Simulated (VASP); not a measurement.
# Fe (Im-3m) in VASP: notebook

Fe is run at these levels: r2SCAN; tasks: single point.

Program: VASP 6.6.1. These are calculated values, not measurements. Logs are shortened: lines on timing, memory, paths and dates and some standing lists are left out, and cuts for length are marked.

## 1. The cell of the first run

Symmetry: Im-3m, No. 229, cubic system. Conventional cell: a = 2.730 Å, b = 2.730 Å, c = 2.730 Å, α = 90.00°, β = 90.00°, γ = 90.00°. Fe (site symmetry m-3m) has 14 Fe at 2.36 to 2.73 Å within 3.1 Å.

## 2. Single point, r2SCAN

File POSCAR:

```
Fe
1.0
   -1.3650158294      1.3650158294      1.3650158294
    1.3650158294     -1.3650158294      1.3650158294
    1.3650158294      1.3650158294     -1.3650158294
Fe
1
Direct
    0.0000000000      0.0000000000      0.0000000000
```

File INCAR.step1:

```
ALGO = Normal
EDIFF = 1E-4
ENCUT = 520
GGA = PE
ISMEAR = 0
LASPH = T
LCHARG = F
LREAL = F
LWAVE = T
NBANDS = 10
NELM = 80
PREC = Accurate
SIGMA = 0.2
```

File INCAR.step2:

```
ALGO = Normal
EDIFF = 1E-7
ENCUT = 520
ISIF = 2
ISMEAR = 0
ISTART = 1
LASPH = T
LCHARG = T
LELF = T
LMIXTAU = T
LREAL = F
LVHAR = T
LWAVE = F
METAGGA = R2SCAN
NBANDS = 10
NELM = 80
PREC = Accurate
SIGMA = 0.2
```

File KPOINTS:

```
k-points
0
Gamma
  16 16 16
```

Potentials or basis: VASP PAW PBE potentials, release 64 (Fe).

Launch:

```
> cat potpaw_PBE.64/Fe/POTCAR > POTCAR
> cp INCAR.step1 INCAR
> mpirun -np 1 vasp_std > vasp.out
> cp INCAR.step2 INCAR
> mpirun -np 1 vasp_std > vasp.out
```

OUTCAR:

```text
EDIFF = 1E-7
   ENCUT = 520
   ISIF = 2
   ISMEAR = 0
   ISTART = 1
   LASPH = T
   LREAL = F
   METAGGA = R2SCAN
   NELM = 80
   PREC = Accurate

 ion  position               nearest neighbor table
   1  0.000  0.000  0.000-

  LATTYP: Found a body centered cubic cell.
 ALAT       =     2.7300316588

  Lattice vectors:

 A1 = (  -1.3650158294,   1.3650158294,   1.3650158294)
 A2 = (   1.3650158294,  -1.3650158294,   1.3650158294)
 A3 = (   1.3650158294,   1.3650158294,  -1.3650158294)

Analysis of symmetry for initial positions (statically):
=====================================================================
 Subroutine PRICEL returns:
 Original cell was already a primitive cell.

 Routine SETGRP: Setting up the symmetry group for a
 body centered cubic supercell.

 Subroutine GETGRP returns: Found 48 space group operations
 (whereof 48 operations were pure point group operations)
 out of a pool of 48 trial point group operations.

The static configuration has the point symmetry O_h .

Analysis of symmetry for dynamics (positions and initial velocities):
=====================================================================
 Subroutine PRICEL returns:
 Original cell was already a primitive cell.

 Routine SETGRP: Setting up the symmetry group for a
 body centered cubic supercell.

 Subroutine GETGRP returns: Found 48 space group operations
 (whereof 48 operations were pure point group operations)
 out of a pool of 48 trial point group operations.

The dynamic configuration has the point symmetry O_h .

 Subroutine INISYM returns: Found 48 space group operations
 (whereof 48 operations are pure point group operations),
 and found     1 'primitive' translations

----------------------------------------------------------------------------------------

                                     Primitive cell

  volume of cell :      10.1736

  direct lattice vectors                    reciprocal lattice vectors
    -1.365015829  1.365015829  1.365015829     0.000000000  0.366296118  0.366296118
     1.365015829 -1.365015829  1.365015829     0.366296118  0.000000000  0.366296118
     1.365015829  1.365015829 -1.365015829     0.366296118  0.366296118  0.000000000

  length of vectors
     2.364276770  2.364276770  2.364276770     0.518020939  0.518020939  0.518020939

  position of ions in fractional coordinates (direct lattice)
     0.000000000  0.000000000  0.000000000

  ion indices of the primitive-cell ions
   primitive index   ion index
                 1           1

----------------------------------------------------------------------------------------

 KPOINTS: k-points

Automatic generation of k-mesh.
 Grid dimensions read from file:
 generate k-points for:   16   16   16

 Generating k-lattice:

  Cartesian coordinates                     Fractional coordinates (reciprocal lattice)
     0.000000000  0.022893507  0.022893507     0.062500000  0.000000000  0.000000000
     0.022893507  0.000000000  0.022893507     0.000000000  0.062500000  0.000000000
     0.022893507  0.022893507  0.000000000     0.000000000  0.000000000  0.062500000

  Length of vectors
     0.032376309  0.032376309  0.032376309

  Shift w.r.t. Gamma in fractional coordinates (k-lattice)
     0.000000000  0.000000000  0.000000000

 Subroutine IBZKPT returns following result:
 ===========================================

 Found    145 irreducible k-points:

 Following reciprocal coordinates:
            Coordinates               Weight
  0.000000  0.000000  0.000000      1.000000
  0.062500  0.000000  0.000000     12.000000
  0.125000  0.000000  0.000000     12.000000
  0.187500  0.000000  0.000000     12.000000
  0.250000  0.000000  0.000000     12.000000
  0.312500  0.000000  0.000000     12.000000
[... 16 lines left out ...]
  0.187500  0.187500  0.000000     24.000000
  0.250000  0.187500  0.000000     48.000000
 [... further k-points ...]
   k-points           NKPTS =    145   k-points in BZ     NKDIM =    145   number of bands    NBANDS=     10
   number of dos      NEDOS =    301   number of ions     NIONS =      1
   total plane-waves  NPLWV =   5832
   dimension x,y,z NGX =    18 NGY =   18 NGZ =   18
   dimension x,y,z NGXF=    36 NGYF=   36 NGZF=   36
   ions per type =               1
   NGX,Y,Z   is equivalent  to a cutoff of  12.66, 12.66, 12.66 a.u.
   NGXF,Y,Z  is equivalent  to a cutoff of  25.31, 25.31, 25.31 a.u.
 SYSTEM =  unknown system
   PREC   = accura    normal or accurate (medium, high low for compatibility)
   ISTART =      1    job   : 0-new  1-cont  2-samecut
   ICHARG =      0    charge: 1-file 2-atom 10-const
   ISPIN  =      1    spin polarized calculation?
   LNONCOLLINEAR =      F non collinear calculations
   LSORBIT =      F    spin-orbit coupling
   LASPH  =      T    aspherical Exc in radial PAW
   ENCUT  =  520.0 eV  38.22 Ry    6.18 a.u.   4.40  4.40  4.40*2*pi/ulx,y,z
   NELM   =     80;   NELMIN=  2; NELMDL=  0     # of ELM steps
   EDIFF  = 0.1E-06   stopping-criterion for ELM
   LREAL  =      F    real-space projection
   EDIFFG = 0.1E-05   stopping-criterion for IOM
   NSW    =      0    number of steps for IOM
   IBRION =     -1    ionic relax: 0-MD 1-quasi-New 2-CG
   NFREE  =      0    steps in history (QN), initial steepest desc. (CG)
   ISIF   =      2    stress and relaxation
   ISYM   =      2    0-nonsym 1-usesym 2-fastsym
   POTIM  = 0.5000    time-step for ionic-motion
   TEBEG  =    0.0;   TEEND  =   0.0 temperature during run
   PSTRESS=    0.0 pullay stress
   NELECT =       8.0000    total number of electrons
   NUPDOWN=      -1.0000    fix difference up-down
   EMIN   =  10.00;   EMAX   =-10.00  energy-range for DOS
   EFERMI =   0.00;   METHOD = LEGACY
   ISMEAR =     0;   SIGMA  =   0.20  broadening in eV -4-tet -1-fermi 0-gaus
   EFERMI_NEDOS =   21; number of points for ismear=-14 and -15
   IALGO  =     38    algorithm
   IMIX   =      4    mixing-type and parameters
     AMIX     =   0.40;   BMIX     =  1.00
     AMIX_MAG =   1.60;   BMIX_MAG =  1.00
  volume/ion in A,a.u.               =      10.17        68.65
  Fermi-wavevector in a.u.,A,eV,Ry     =   1.511056  2.855481 31.066038  2.283289
  Thomas-Fermi vector in A             =   2.621164
   LORBIT       =      0    0 simple, 1 ext, 2 COOP (PROOUT), +10 PAW based schemes
   METAGGA = R2SCAN    functional components
   LHFCALC =     F    Hartree Fock is set to
   AEXX    =    0.0000 exact exchange contribution
   IVDW    =     0    specifies the selected vdW correction
   LEPSILON=     F    determine dielectric tensor
   LRPA    =     F    only Hartree local field effects (RPA)
 non-spin polarized calculation
 Gauss-broadening in eV      SIGMA  =   0.20
  energy-cutoff  :      520.00
  volume of cell :       10.17
 maximum number of plane-waves:       285
 NGX is ok and might be reduce to    18
   NGX =  9   NGY =  9   NGZ =  9

 number of electron       7.9999991 magnetization

 Free energy of the ion-electron system (eV)
  ---------------------------------------------------
  ext. energy  EPLUGINS =         0.00000000
  ---------------------------------------------------
  free energy    TOTEN  =       -13.32639836 eV

  energy without entropy =      -13.26833847  energy(sigma->0) =      -13.29736841

 E-fermi :   6.9701     XC(G=0): -15.0369

 val. band max:        6.9663352804   @ k =   0.0000   0.0000   0.0000
 cond. band min:       6.9710529180   @ k =   0.0625   0.0000   0.0000
 fundamental gap:      0.0047176376
 Fermi energy:         6.9701298139

 k-point     1 :       0.0000    0.0000    0.0000
  band No.  band energies     occupation
      1      -2.6299      2.00000
      2       4.9527      2.00000
      3       4.9527      2.00000
      4       4.9527      2.00000
      5       6.9663      1.02141
      6       6.9663      1.02141
      7      34.1443      0.00000
      8      34.1443      0.00000
      9      34.1443      0.00000
     10      40.2268      0.00000

 k-point     2 :       0.0625    0.0000    0.0000
  band No.  band energies     occupation
      1      -2.4451      2.00000
      2       4.8941      2.00000
      3       4.9453      2.00000
      4       5.0610      2.00000
      5       6.9045      1.35734
      6       6.9711      0.99479
      7      33.0854      0.00000
      8      33.9167      0.00000
      9      34.0678      0.00000
     10      39.8133      0.00000

 k-point     3 :       0.1250    0.0000    0.0000
  band No.  band energies     occupation
      1      -1.9059      2.00000
      2       4.7297      2.00000
      3       4.9059      2.00000
      4       5.3758      2.00000
      5       6.7645      1.85414
      6       6.9869      0.90586
      7      30.7400      0.00000
      8      33.1138      0.00000
      9      33.8791      0.00000
     10      39.1952      0.00000

 k-point     4 :       0.1875    0.0000    0.0000
  band No.  band energies     occupation
      1      -1.0658      2.00000
      2       4.4898      2.00000
      3       4.8101      2.00000
      4       5.8665      2.00000
      5       6.6528      1.97515
      6       7.0172      0.73945
      7      27.8831      0.00000
      8      31.8044      0.00000
      9      33.6545      0.00000
     10      36.9306      0.00000
[... 222 lines left out ...]
 k-point    22 :       0.4375    0.1250    0.0000
  band No.  band energies     occupation
      1       1.9837      2.00000
      2       3.5955      2.00000
      3       5.6576      2.00000
      4       6.8609      1.56014
      5       7.5401      0.00006
      6      10.1213      0.00000
      7      16.1609      0.00000
      8      24.5525      0.00000
      9      29.0583      0.00000
     10      34.8567      0.00000

 k-point    23 :       0.1875    0.1875    0.0000
  band No.  band energies     occupation
      1       1.3344      2.00000
      2       4.0169      2.00000
      3       4.2162      2.00000
      4       6.5179      1.99862
      5       7.2272      0.06909
      6       7.8644      0.00000
      7      23.4544      0.00000
      8      24.7567      0.00000
      9      31.3196      0.00000
     10      35.3947      0.00000

 k-point    24 :       0.2500    0.1875    0.0000
  band No.  band energies     occupation
      1       2.0731      2.00000
      2       3.7910      2.00000
      3       4.2950      2.00000
      4       6.6209      1.98646
      5       7.3105      0.01611
      6       8.8975      0.00000
      7      20.9755      0.00000
      8      23.3262      0.00000
      9      30.1752      0.00000
     10      35.6323      0.00000

 [... further k-points ...]
[... 5 lines left out ...]
  --------------------------------------------------------------------------------------
  -------------------------------------------------------------------------------------
  Total        0.0190455      0.0190455      0.0190455      0.0000000     -0.0000000      0.0000000
  in kB        2.9993751      2.9993751      2.9993751      0.0000000     -0.0000000      0.0000000
  external PRESSURE =       2.9993751 kB  Pullay stress =       0.0000000 kB

 VOLUME and BASIS-vectors are now :
 -----------------------------------------------------------------------------
  energy-cutoff  :      520.00
  volume of cell :       10.17
      direct lattice vectors                 reciprocal lattice vectors
    -1.365015829  1.365015829  1.365015829     0.000000000  0.366296118  0.366296118
     1.365015829 -1.365015829  1.365015829     0.366296118  0.000000000  0.366296118
     1.365015829  1.365015829 -1.365015829     0.366296118  0.366296118  0.000000000

 POSITION                                       TOTAL-FORCE (eV/Angst)
 -----------------------------------------------------------------------------------
      0.00000      0.00000      0.00000         0.000000      0.000000      0.000000
 -----------------------------------------------------------------------------------
    total drift:                                0.000000      0.000000      0.000000

  FREE ENERGIE OF THE ION-ELECTRON SYSTEM (eV)
  ---------------------------------------------------
  free  energy   TOTEN  =       -13.3263983578 eV

  energy  without entropy=      -13.2683384672  energy(sigma->0) =      -13.29736841
```

Wall time 1.7 min (1 thread of Intel Xeon 8259CL, shared host); peak memory 0.13 GiB.

What came out:

* Free energy: -13.3264 eV
* Pressure: 0.3 GPa
* Band gap on the k mesh: zero (band 4 reaches 7.98 eV, above the bottom of band 5 at 5.85 eV)

Levels at points of the mesh, in eV from the Fermi level:
```
           k point  band 2  band 3  band 4  band 5  band 6  band 7
(0.00, 0.00, 0.00)   -2.02   -2.02   -2.02    0.00    0.00   27.17
(0.50, 0.00, 0.00)   -3.43   -0.06    0.27    0.36    1.35    9.16
(0.50, 0.50, 0.50)   -5.07    1.01    1.01    1.01   11.31   11.31
```

Caveat: the PAW data sets were made with another functional, which shifts forces and pressure a little; the run has no spin polarisation. Spin polarisation is off, so any magnetic state and its effect on volume and gap are missing.

## 3. Single point, r2SCAN

POSCAR is that of step 2.

File INCAR.step1:

```
SYSTEM = Fe
PREC = Accurate ; ENCUT = 520
ISMEAR = 0 ; SIGMA = 0.3
LREAL = .FALSE. ; LASPH = .TRUE.
NELM = 60 ; NBANDS = 10
GGA = PE ; ALGO = Normal
EDIFF = 1E-4 ; LWAVE = .TRUE.
LCHARG = .FALSE.
```

File INCAR.step2:

```
SYSTEM = Fe
PREC = Accurate ; ENCUT = 520
EDIFF = 1E-7 ; ISMEAR = 0
SIGMA = 0.3 ; LREAL = .FALSE.
LASPH = .TRUE. ; NELM = 60
ALGO = Normal ; ISIF = 2
LWAVE = .FALSE. ; LCHARG = .FALSE.
METAGGA = R2SCAN ; LMIXTAU = .TRUE.
NBANDS = 10 ; ISTART = 1
```

File KPOINTS:

```
regular mesh
0
G
  16 16 16
  0 0 0
```

Potentials or basis: VASP PAW PBE potentials, release 64 (Fe).

Launch:

```
> cat potpaw_PBE.64/Fe/POTCAR > POTCAR
> cp INCAR.step1 INCAR
> mpirun -np 1 vasp_std > vasp.out
> cp INCAR.step2 INCAR
> mpirun -np 1 vasp_std > vasp.out
```

Run time: 98 s. Hardware: 1 thread of Intel Xeon 8259CL, shared host; peak memory 0.13 GiB.

It converged, with:

```
Free energy            : -13.3629 eV
Pressure               : 1.1 GPa
Band gap on the k mesh : zero (band 4 reaches 7.99 eV, above the bottom of band 5 at 5.87 eV)
```

Levels at points of the mesh, in eV from the Fermi level:
```tsv
k point	band 1	band 2	band 3	band 4	band 5	band 6	band 7	band 8
(0.00, 0.00, 0.00)	-9.60	-2.00	-2.00	-2.00	0.00	0.00	27.17	27.17
(0.50, 0.00, 0.00)	-5.35	-3.42	-0.05	0.28	0.36	1.36	9.17	20.17
(0.50, 0.50, 0.50)	-5.06	-5.06	1.03	1.03	1.03	11.31	11.31	11.31
```

Caveat: the PAW data sets were made with another functional, which shifts forces and pressure a little; the run has no spin polarisation.
